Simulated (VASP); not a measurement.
## Re: single point with PBE

Re:

```xyz
6
Lattice="4.0666 2.3479 1.6301 -4.0666 2.3479 1.6301 0.0000 -4.6957 1.6301" Properties=species:S:1:pos:R:3 pbc="T T T"
Re    0.7596    1.3158    1.2226
Re   -1.5193   -0.0001    1.2226
Re    0.7598   -1.3157    1.2226
Re   -0.7596   -1.3158    3.6677
Re    1.5193    0.0001    3.6677
Re   -0.7598    1.3157    3.6677
```

```json
{
 "Program": "VASP 6.6.1",
 "Task": "single point",
 "Functional": "PBE",
 "Potentials or basis": "VASP PAW PBE potentials, release 64 (Re)",
 "Cutoff": "520 eV",
 "k mesh": "6 × 6 × 6",
 "Occupations": "gaussian, width 0.1 eV",
 "Spin": "no spin polarisation"
}
```

```json
{"Pressure": "-0.6 GPa", "Band gap on the k mesh": "zero (bands 21 and 22 overlap by 0.92 eV)"}
```

Stress tensor (GPa, compression positive):
```
-0.80  0.00  0.00
 0.00 -0.80  0.00
 0.00  0.00 -0.16
```

Levels at points of the mesh, in eV from the Fermi level:
```csv
k point,band 17,band 18,band 19,band 20,band 21,band 22,band 23,band 24,band 25,band 26
"(0.00, 0.00, 0.00)",-1.60,-1.38,-1.18,-0.31,-0.31,0.57,0.76,0.76,0.97,0.97
"(0.50, 0.00, 0.00)",-1.42,-1.42,-0.58,-0.58,-0.09,-0.09,0.59,0.59,1.29,1.30
"(0.50, 0.50, 0.00)",-1.30,-0.98,-0.81,-0.65,-0.62,0.27,0.70,0.98,1.14,1.57
"(0.50, 0.50, 0.50)",-0.53,-0.53,-0.53,-0.53,0.57,0.57,0.57,0.57,1.46,1.46
```

It took 83 s on 1 thread of Intel(R) Xeon(R) 6975P-C (Granite Rapids), with other jobs on the host, peak memory 0.27 GiB.

Caveat: spin-orbit coupling is left out, which moves the levels of the heavy elements.
